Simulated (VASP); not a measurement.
Input of a VASP 6.6.1 run:

The input INCAR:

```
PREC = Accurate ; ENCUT = 520
EDIFF = 1E-6 ; ISMEAR = -1
SIGMA = 0.05 ; LREAL = F
LASPH = T ; NELM = 100
ALGO = Normal ; ISIF = 2
LWAVE = F ; LCHARG = T
GGA = PE ; LELF = T
LVHAR = T ; NBANDS = 26
```

Contents of KPOINTS:

```
regular mesh
0
Gamma
  9 9 6
```

File POSCAR:

```
CdTe
1.0
    3.0652910000     -3.0946090000      0.0000000000
    3.0652910000      3.0946090000      0.0000000000
    0.0000000000      0.0000000000      6.2733715600
Cd Te
2 2
Direct
    0.2770300000      0.7229700000      0.7500000000
    0.7229700000      0.2770300000      0.2500000000
    0.7661370000      0.2338630000      0.7500000000
    0.2338630000      0.7661370000      0.2500000000
```

Potentials or basis: VASP PAW PBE potentials, release 64 (Cd, Te).

Command:

```sh
$ cat potpaw_PBE.64/Cd/POTCAR potpaw_PBE.64/Te/POTCAR > POTCAR
$ mpirun -np 1 vasp_std > vasp.out
```

Task: Predict the largest force.

Result: 0.059 eV/Å.

Task: Predict the band gap on the k mesh.

Result: Zero (bands 18 and 19 overlap by 1.16 eV).

Task: What does it give for the pressure?

Result: -1.3 GPa.

Forces on the atoms (eV/Å):
```
Cd   0.000  0.059  0.000
Cd   0.000 -0.059  0.000
Te   0.000  0.052  0.000
Te   0.000 -0.052  0.000
```

Caveat: the cell differs from its parent crystal (zz strain of +3 %); spin-orbit coupling is left out, which moves the levels of the heavy elements.

Time and hardware: the PBE single point behind this (4 atoms in its input) needed 73 s of wall time on one MPI rank of Intel Xeon 6975P-C (Granite Rapids). The host was shared with other jobs, which can slow a run.
